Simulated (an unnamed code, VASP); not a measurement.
**One calculation of C, two programs**

```
CELL_PARAMETERS angstrom
3.67356 0.00000 0.00000
-1.83678 3.18139 0.00000
0.00000 0.00000 1.28352
ATOMIC_POSITIONS crystal
C 0.00000 0.00000 0.00000
```

Alike in both runs: task relaxation of cell and atoms; functional PBE; k mesh 18 × 18 × 42; occupations gaussian, width 0.1 eV; no spin polarisation.

```csv
,VASP,unnamed code
version,VASP 6.6.1,unnamed code
potentials or method,"VASP PAW PBE potentials, release 64 (C), cutoff 600 eV","scalar-relativistic, plane waves, PAW"
valence electrons in the cell,4,4
```

```tsv
	VASP	unnamed code	unnamed code less VASP
gap on the k mesh at the Fermi level, each at its own relaxed structure (eV)	none	none	-
relaxed volume (Å³/atom)	19.67	21.32	+1.649
relaxed cell length with the largest relative difference (Å)	4.209	4.381	+0.1720
```

A gap of «none» marks a metal or a gap that the smearing closes. One of these differences is far larger than is usual between the two programs; its cause wasn't traced.

Noted on VASP's run: the volume moved by over 15 %.

Cost of the runs:

|  | VASP | unnamed code |
| --- | --- | --- |
| wall time | not given | 7.4 min |
| run on | 1 core | 1 thread |
| processor | Intel Xeon 8259CL | Intel Xeon at 2.5 GHz (Skylake/Cascade Lake) |
| launch command | `mpirun -np 1 vasp_std > vasp.out` | `dft run input.yaml --threads 1 --pin off --max-ram 2560MiB --backend cpu --events-out ev --progress --plain --runs-dir out` |

Each run was timed once on a host shared with other jobs, which can slow it. The unnamed code's time covers its whole relaxation, of 18 steps. The unnamed code was a development build. These times show the scale of the cost.
